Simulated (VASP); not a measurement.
Runs of VASP 6.6.1 on SnTe. The structure is that of space group Pm-3m (No. 221), or close to it. The cells are those of the table. 

| level | cell | k mesh | cutoff (eV) | smearing | grid for exact exchange (PRECFOCK) | share of exact exchange | screening parameter | gap on the mesh (eV) | pressure (GPa) |
| --- | --- | --- | --- | --- | --- | --- | --- | --- | --- |
| PBE | a = 3.905 Å, 2 atoms | 7 × 7 × 7 | 500 | gaussian 0.02 eV | - | - | - | none | -1.2 |
| PBE | a = 3.905 Å, 2 atoms | 7 × 7 × 7 | 500 | gaussian 0.014 eV | - | - | - | none | -1.2 |
| PBE-based screened hybrid with 25 % exact exchange | a = 3.905 Å, 2 atoms | 4 × 4 × 4 | 400 | fermi-dirac 0.05 eV | Normal | 0.25 | 0.3 1/Å | none | (a) |
| PBE | a = 3.905 Å, 2 atoms | 7 × 7 × 7 | 500 | gaussian 0.016 eV | - | - | - | none | -1.2 |
| PBE | a = 3.905 Å, 2 atoms | 7 × 7 × 7 | 500 | gaussian 0.015 eV | - | - | - | none | -1.2 |
| PBE | a = 3.905 Å, 2 atoms | 7 × 7 × 7 | 500 | gaussian 0.017 eV | - | - | - | none | -1.2 |
| r2SCAN0 | a = 3.905 Å, 2 atoms | 4 × 4 × 4 | 520 | fermi-dirac 0.05 eV | Normal | 0.25 | - | none | 0.5 |
| HF | a = 3.905 Å, 2 atoms | 4 × 4 × 4 | 520 | fermi-dirac 0.05 eV | Normal | 1 | - | none | (b) |
| PBE | a = 3.905 Å, 2 atoms | 7 × 7 × 7 | 500 | gaussian 0.018 eV | - | - | - | none | -1.2 |
| PBE | a = 3.905 Å, 2 atoms | 7 × 7 × 7 | 500 | gaussian 0.019 eV | - | - | - | none | -1.2 |
| PBE | a = 3.905 Å, 2 atoms | 7 × 7 × 7 | 500 | gaussian 0.023 eV | - | - | - | none | -1.1 |
| B3LYP | a = 4.030 Å, 2 atoms | 4 × 4 × 4 | 520 | fermi-dirac 0.05 eV | Normal | 0.2 | - | none | -0.1 |

Alike in all rows: task single point; potentials or basis VASP PAW PBE potentials, release 64 (Te, Sn_d); no spin polarisation.

Problem. Fill in the values left out.

Solution. (a) -1.0; (b) 5.1.

Caveats: some runs use coarse meshes; spin-orbit coupling is left out, which moves the levels of the heavy elements; the PAW data sets were made with another functional, which shifts forces and pressure a little (at least some runs).

A k mesh can miss the band edges, and the runs leave out spin-orbit coupling on Sn, Te.

A gap of «none» marks levels without a gap at the run's occupations.

Timing: 12 timed runs behind this (inputs of 2 atoms) needed 10 s to 12 min of wall time each (median 14 s), on one MPI rank of Intel Xeon Platinum 8488C (Sapphire Rapids). Of these: PBE single point (8 runs), 10 to 14 s each; B3LYP single point, 10 min; HF single point, 11 min; r2SCAN0 single point, 12 min. Launch command: `mpirun -np 1 vasp_std > vasp.out`. Each time covers all that its run computed. The hosts were shared with other jobs.
